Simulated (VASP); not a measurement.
# NaSr2 (P4/mmm) in VASP: single point with PBE

Aim: the single point of NaSr2 with PBE.

Everything below comes from runs of VASP 6.6.1. Logs are shortened: lines on timing, memory, paths and dates and some standing lists are left out, and cuts for length are marked.

**1. The cell of the first run**

Symmetry: P4/mmm, No. 123, tetragonal system. The conventional cell has a = 4.836 Å, b = 4.836 Å, c = 6.860 Å, α = 90.00°, β = 90.00°, γ = 90.00°. Na (site symmetry 4/mmm) has 6 Sr at 3.42 to 3.43 Å within 4.5 Å. Within 4.5 Å of Sr (site symmetry 4/mmm) lie 2 Na at 3.43 Å. Sr (site symmetry 4/mmm) has 4 Na at 3.42 Å within 4.5 Å.

The cell was generated, and may not be a known phase.

**2. Single point, PBE**

File INCAR:

```
PREC     = Accurate       # precision mode
ENCUT    = 500            # plane-wave cutoff, eV
EDIFF    = 1E-6           # SCF threshold, eV
ISMEAR   = 0              # smearing method
SIGMA    = 0.2            # smearing width, eV
LREAL    = F              # projectors in reciprocal space
LASPH    = T              # aspherical terms in the spheres
NELM     = 120            # most SCF steps
ALGO     = Normal         # electronic algorithm
ISIF     = 2              # what is computed and relaxed
LWAVE    = F              # write WAVECAR
LCHARG   = F              # write CHGCAR
GGA      = PE             # functional
NBANDS   = 20             # bands
GGA_COMPAT= F
```

File KPOINTS:

```
regular mesh
0
Gamma
  5 5 4
```

File POSCAR:

```
NaSr2
1.0
    4.8363447041      0.0000000000      0.0000000000
    0.0000000000      4.8363447041      0.0000000000
    0.0000000000      0.0000000000      6.8598747404
Na Sr
1 2
Direct
    0.5000000000      0.5000000000      0.5000000000
    0.5000000000      0.5000000000      0.0000000000
    0.0000000000      0.0000000000      0.5000000000
```

Potentials or basis: VASP PAW PBE potentials, release 64 (Na_pv, Sr_sv).

Run with:

```sh
cat potpaw_PBE.64/Na_pv/POTCAR potpaw_PBE.64/Sr_sv/POTCAR > POTCAR
mpirun -np 1 vasp_std > vasp.out
```

OUTCAR:

```text
PREC = Accurate
   ENCUT = 500
   EDIFF = 1E-6
   ISMEAR = 0
   LREAL = F
   LASPH = T
   NELM = 120
   ISIF = 2
   GGA = PE

 ion  position               nearest neighbor table
   1  0.500  0.500  0.500-   3 3.42   3 3.42   3 3.42   3 3.42   2 3.43   2 3.43
   2  0.500  0.500  0.000-   1 3.43   1 3.43   3 4.84   3 4.84   3 4.84   3 4.84   3 4.84   3 4.84
                             3 4.84   3 4.84
   3  0.000  0.000  0.500-   1 3.42   1 3.42   1 3.42   1 3.42   2 4.84   2 4.84   2 4.84   2 4.84
                             2 4.84   2 4.84   2 4.84   2 4.84

  LATTYP: Found a simple tetragonal cell.
 ALAT       =     4.8363447041
 C/A-ratio  =     1.4184007055

  Lattice vectors:

 A1 = (   4.8363447041,   0.0000000000,   0.0000000000)
 A2 = (   0.0000000000,   4.8363447041,   0.0000000000)
 A3 = (   0.0000000000,   0.0000000000,   6.8598747404)

Analysis of symmetry for initial positions (statically):
=====================================================================
 Subroutine PRICEL returns:
 Original cell was already a primitive cell.

 Routine SETGRP: Setting up the symmetry group for a
 simple tetragonal supercell.

 Subroutine GETGRP returns: Found 16 space group operations
 (whereof 16 operations were pure point group operations)
 out of a pool of 16 trial point group operations.

The static configuration has the point symmetry D_4h.

Analysis of symmetry for dynamics (positions and initial velocities):
=====================================================================
 Subroutine PRICEL returns:
 Original cell was already a primitive cell.

 Routine SETGRP: Setting up the symmetry group for a
 simple tetragonal supercell.

 Subroutine GETGRP returns: Found 16 space group operations
 (whereof 16 operations were pure point group operations)
 out of a pool of 16 trial point group operations.

The dynamic configuration has the point symmetry D_4h.

 Subroutine INISYM returns: Found 16 space group operations
 (whereof 16 operations are pure point group operations),
 and found     1 'primitive' translations

----------------------------------------------------------------------------------------

                                     Primitive cell

  volume of cell :     160.4540

  direct lattice vectors                    reciprocal lattice vectors
     4.836344704  0.000000000  0.000000000     0.206767727  0.000000000  0.000000000
     0.000000000  4.836344704  0.000000000     0.000000000  0.206767727  0.000000000
     0.000000000  0.000000000  6.859874740     0.000000000  0.000000000  0.145775257

  length of vectors
     4.836344704  4.836344704  6.859874740     0.206767727  0.206767727  0.145775257

  position of ions in fractional coordinates (direct lattice)
     0.500000000  0.500000000  0.500000000
     0.500000000  0.500000000  0.000000000
     0.000000000  0.000000000  0.500000000

  ion indices of the primitive-cell ions
   primitive index   ion index
                 1           1
                 2           2
                 3           3

----------------------------------------------------------------------------------------

 KPOINTS: regular mesh

Automatic generation of k-mesh.
 Grid dimensions read from file:
 generate k-points for:    5    5    4

 Generating k-lattice:

  Cartesian coordinates                     Fractional coordinates (reciprocal lattice)
     0.041353545  0.000000000  0.000000000     0.200000000  0.000000000  0.000000000
     0.000000000  0.041353545  0.000000000     0.000000000  0.200000000  0.000000000
     0.000000000  0.000000000  0.036443814     0.000000000  0.000000000  0.250000000

  Length of vectors
     0.041353545  0.041353545  0.036443814

  Shift w.r.t. Gamma in fractional coordinates (k-lattice)
     0.000000000  0.000000000  0.000000000

 Subroutine IBZKPT returns following result:
 ===========================================

 Found     18 irreducible k-points:

 Following reciprocal coordinates:
            Coordinates               Weight
  0.000000  0.000000  0.000000      1.000000
  0.200000  0.000000  0.000000      4.000000
  0.400000  0.000000  0.000000      4.000000
  0.200000  0.200000  0.000000      4.000000
  0.400000  0.200000  0.000000      8.000000
  0.400000  0.400000  0.000000      4.000000
[... 10 lines left out ...]
  0.400000  0.200000  0.500000      8.000000
  0.400000  0.400000  0.500000      4.000000
   k-points           NKPTS =     18   k-points in BZ     NKDIM =     18   number of bands    NBANDS=     20
   number of dos      NEDOS =    301   number of ions     NIONS =      3
   total plane-waves  NPLWV =  64800
   dimension x,y,z NGX =    36 NGY =   36 NGZ =   50
   dimension x,y,z NGXF=    72 NGYF=   72 NGZF=  100
   ions per type =               1   2
   NGX,Y,Z   is equivalent  to a cutoff of  12.37, 12.37, 12.12 a.u.
   NGXF,Y,Z  is equivalent  to a cutoff of  24.75, 24.75, 24.23 a.u.
 SYSTEM =  unknown system
   PREC   = accura    normal or accurate (medium, high low for compatibility)
   ISTART =      0    job   : 0-new  1-cont  2-samecut
   ICHARG =      2    charge: 1-file 2-atom 10-const
   ISPIN  =      1    spin polarized calculation?
   LNONCOLLINEAR =      F non collinear calculations
   LSORBIT =      F    spin-orbit coupling
   LASPH  =      T    aspherical Exc in radial PAW
   ENCUT  =  500.0 eV  36.75 Ry    6.06 a.u.   8.82  8.82 12.51*2*pi/ulx,y,z
   NELM   =    120;   NELMIN=  2; NELMDL= -5     # of ELM steps
   EDIFF  = 0.1E-05   stopping-criterion for ELM
   LREAL  =      F    real-space projection
[... 7 lines left out ...]
   TEBEG  =    0.0;   TEEND  =   0.0 temperature during run
   PSTRESS=    0.0 pullay stress
   NELECT =      27.0000    total number of electrons
   NUPDOWN=      -1.0000    fix difference up-down
   EMIN   =  10.00;   EMAX   =-10.00  energy-range for DOS
   EFERMI =   0.00;   METHOD = LEGACY
   ISMEAR =     0;   SIGMA  =   0.20  broadening in eV -4-tet -1-fermi 0-gaus
   EFERMI_NEDOS =   21; number of points for ismear=-14 and -15
   IALGO  =     38    algorithm
   IMIX   =      4    mixing-type and parameters
     AMIX     =   0.40;   BMIX     =  1.00
     AMIX_MAG =   1.60;   BMIX_MAG =  1.00
  volume/ion in A,a.u.               =      53.48       360.93
  Fermi-wavevector in a.u.,A,eV,Ry     =   0.903814  1.707961 11.114330  0.816880
  Thomas-Fermi vector in A             =   2.027186
   LORBIT       =      0    0 simple, 1 ext, 2 COOP (PROOUT), +10 PAW based schemes
   GGA     = PE    functional components
   LHFCALC =     F    Hartree Fock is set to
   AEXX    =    0.0000 exact exchange contribution
   IVDW    =     0    specifies the selected vdW correction
   LEPSILON=     F    determine dielectric tensor
   LRPA    =     F    only Hartree local field effects (RPA)
 non-spin polarized calculation
 Gauss-broadening in eV      SIGMA  =   0.20
  energy-cutoff  :      500.00
  volume of cell :      160.45
 maximum number of plane-waves:      4129
 NGX is ok and might be reduce to    36

 number of electron      26.9999989 magnetization

 Free energy of the ion-electron system (eV)
  ---------------------------------------------------
  ext. energy  EPLUGINS =         0.00000000
  ---------------------------------------------------
  free energy    TOTEN  =        -3.81605611 eV

  energy without entropy =       -3.75337560  energy(sigma->0) =       -3.78471585

 E-fermi :   1.0361     XC(G=0):  -6.8530

 val. band max:        0.9450435548   @ k =   0.2000   0.2000   0.0000
 cond. band min:       1.0438163903   @ k =   0.4000   0.4000   0.5000
 fundamental gap:      0.0987728355
 Fermi energy:         1.0360843257

 k-point     1 :       0.0000    0.0000    0.0000
  band No.  band energies     occupation
      1     -36.1702      2.00000
      2     -35.9046      2.00000
      3     -23.7257      2.00000
      4     -23.7244      2.00000
      5     -23.7244      2.00000
      6     -18.1244      2.00000
[... 12 lines left out ...]
     19       3.5342      0.00000
     20       3.7072      0.00000

 k-point     2 :       0.2000    0.0000    0.0000
  band No.  band energies     occupation
      1     -36.1700      2.00000
      2     -35.9044      2.00000
      3     -23.7257      2.00000
      4     -23.7245      2.00000
      5     -23.7241      2.00000
      6     -18.1229      2.00000
[... 12 lines left out ...]
     19       3.1269      0.00000
     20       3.2495      0.00000

 k-point     3 :       0.4000    0.0000    0.0000
  band No.  band energies     occupation
      1     -36.1696      2.00000
      2     -35.9040      2.00000
      3     -23.7256      2.00000
      4     -23.7246      2.00000
      5     -23.7238      2.00000
      6     -18.1285      2.00000
[... 12 lines left out ...]
     19       3.4191      0.00000
     20       3.4733      0.00000

 k-point     4 :       0.2000    0.2000    0.0000
  band No.  band energies     occupation
      1     -36.1698      2.00000
      2     -35.9041      2.00000
      3     -23.7256      2.00000
      4     -23.7249      2.00000
      5     -23.7240      2.00000
      6     -18.1217      2.00000
[... 12 lines left out ...]
     19       3.0843      0.00000
     20       3.1393      0.00000

 k-point     5 :       0.4000    0.2000    0.0000
  band No.  band energies     occupation
      1     -36.1694      2.00000
      2     -35.9037      2.00000
      3     -23.7256      2.00000
      4     -23.7251      2.00000
      5     -23.7243      2.00000
      6     -18.1279      2.00000
[... 12 lines left out ...]
     19       3.3243      0.00000
     20       3.4937      0.00000
[... 215 lines left out ...]
      6     -18.1297      2.00000
[... 12 lines left out ...]
     19       3.0009      0.00000
     20       4.3949      0.00000

 k-point    16 :       0.2000    0.2000    0.5000
  band No.  band energies     occupation
      1     -36.1698      2.00000
      2     -35.9041      2.00000
      3     -23.7249      2.00000
      4     -23.7247      2.00000
      5     -23.7240      2.00000
      6     -18.1246      2.00000
[... 12 lines left out ...]
     19       3.1861      0.00000
     20       3.5680      0.00000

 k-point    17 :       0.4000    0.2000    0.5000
  band No.  band energies     occupation
      1     -36.1694      2.00000
      2     -35.9037      2.00000
      3     -23.7251      2.00000
      4     -23.7246      2.00000
      5     -23.7243      2.00000
      6     -18.1285      2.00000
[... 12 lines left out ...]
     19       3.0398      0.00000
     20       4.1888      0.00000

 k-point    18 :       0.4000    0.4000    0.5000
  band No.  band energies     occupation
      1     -36.1690      2.00000
      2     -35.9033      2.00000
      3     -23.7257      2.00000
      4     -23.7254      2.00000
      5     -23.7246      2.00000
      6     -18.1267      2.00000
[... 12 lines left out ...]
     19       2.8940      0.00000
     20       3.8941      0.00000

------------------------ aborting loop because EDIFF is reached ----------------------------------------

  FORCE on cell =-STRESS in cart. coord.  units (eV):
  Direction    XX          YY          ZZ          XY          YZ          ZX
  --------------------------------------------------------------------------------------
  -------------------------------------------------------------------------------------
  Total        0.3665146      0.3665146      0.4391029      0.0000000      0.0000000      0.0000000
  in kB        3.6597480      3.6597480      4.3845623      0.0000000      0.0000000      0.0000000
  external PRESSURE =       3.9013528 kB  Pullay stress =       0.0000000 kB

 VOLUME and BASIS-vectors are now :
 -----------------------------------------------------------------------------
  energy-cutoff  :      500.00
  volume of cell :      160.45
      direct lattice vectors                 reciprocal lattice vectors
     4.836344704  0.000000000  0.000000000     0.206767727  0.000000000  0.000000000
     0.000000000  4.836344704  0.000000000     0.000000000  0.206767727  0.000000000
     0.000000000  0.000000000  6.859874740     0.000000000  0.000000000  0.145775257

 POSITION                                       TOTAL-FORCE (eV/Angst)
 -----------------------------------------------------------------------------------
      2.41817      2.41817      3.42994         0.000000      0.000000      0.000000
      2.41817      2.41817      0.00000         0.000000      0.000000      0.000000
      0.00000      0.00000      3.42994         0.000000      0.000000      0.000000
 -----------------------------------------------------------------------------------
    total drift:                                0.000000      0.000000      0.000000

  FREE ENERGIE OF THE ION-ELECTRON SYSTEM (eV)
  ---------------------------------------------------
  free  energy   TOTEN  =        -3.8160561073 eV

  energy  without entropy=       -3.7533755962  energy(sigma->0) =       -3.78471585
```

Run time: 46 s. Hardware: 1 thread of Intel Xeon 8481C, shared host; peak memory 0.25 GiB.

Results:

| Item | Value |
| --- | --- |
| Free energy | -3.8161 eV |
| Pressure | 0.4 GPa |
| Band gap on the k mesh | zero (an odd number of electrons rules out a gap without spin polarisation) |

Levels at points of the mesh, in eV from the Fermi level:
```
           k point  band 11  band 12  band 13  band 14  band 15  band 16
(0.00, 0.00, 0.00)   -18.90    -3.48    -0.61     0.11     0.35     1.82
(0.00, 0.00, 0.50)   -18.90    -2.80    -2.22     0.73     1.19     1.31
```

The gap in the log of VASP goes by the Fermi energy; the results here count the filled bands.